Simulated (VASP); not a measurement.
A run of VASP 6.6.1:

File INCAR:

```
SYSTEM = H12CO5
PREC     = Accurate       ! precision mode
ENCUT    = 520            ! plane-wave cutoff, eV
EDIFF    = 1E-6           ! SCF threshold, eV
ISMEAR   = -1             ! smearing method
SIGMA    = 0.05           ! smearing width, eV
LREAL    = .False.        ! projectors in reciprocal space
LASPH    = .True.         ! aspherical terms in the spheres
NELM     = 120            ! most SCF steps
ALGO     = Normal         ! electronic algorithm
ISIF     = 2              ! what is computed and relaxed
LWAVE    = .False.        ! write WAVECAR
LCHARG   = .True.         ! write CHGCAR
GGA      = PE             ! functional
LELF     = .True.         ! ELF
LVHAR    = .True.       
NBANDS   = 38             ! bands
GGA_COMPAT= .False.
```

KPOINTS

```
Automatic mesh
0
Gamma
  1 1 1
  0 0 0
```

File POSCAR:

```
H12CO5
1.0
    6.2411070000      0.0000000000      0.0000000000
    0.0000000000      6.2411070000      0.0000000000
    0.0000000000      0.0000000000      6.2411070000
O H C
5 12 1
Direct
    1.0055107211      0.1357771947      0.1890369769
    0.3815188555      0.1613816267      0.0477479396
    0.4853145444      0.8254465113      0.8247735538
    0.8673781751      0.3760230357      0.5874759077
    0.1881877686      0.6436678621      0.6012074461
    0.8756299163      0.1315311530      0.1018569302
    0.9504243398      0.2092577487      0.3213051787
    0.2354390014      0.1326046805      0.0962169051
    0.3637175264      0.3006357686     -0.0189870162
    0.4515224623      0.9543979938      0.9177218080
    0.5938690043      0.8889448619      0.7339242862
    0.9914587268      0.4840647661      0.6279815424
    0.7295500622      0.4299397527      0.6368741956
    0.1263237435      0.6499007308      0.2799503357
    0.3006998598      0.7072783723      0.6986100383
    0.2925282326      0.8581009747      0.3725460884
    0.4076840855      0.5999416450      0.3400198074
    0.2583996717      0.6899897726      0.3885528641
```

Potentials or basis: VASP PAW PBE potentials, release 64 (O, H, C).

Run with:

```sh
$ cat potpaw_PBE.64/O/POTCAR potpaw_PBE.64/H/POTCAR potpaw_PBE.64/C/POTCAR > POTCAR
$ mpirun -np 1 vasp_gam > vasp.out
```

Hardware: 1 thread of Intel Xeon 8481C (shared host).

Estimate the wall time of this run.

Run time: 50 s on 1 thread of Intel Xeon 8481C (shared host), peak memory 0.3 GiB. Counts: scf iterations 15, k points 1.
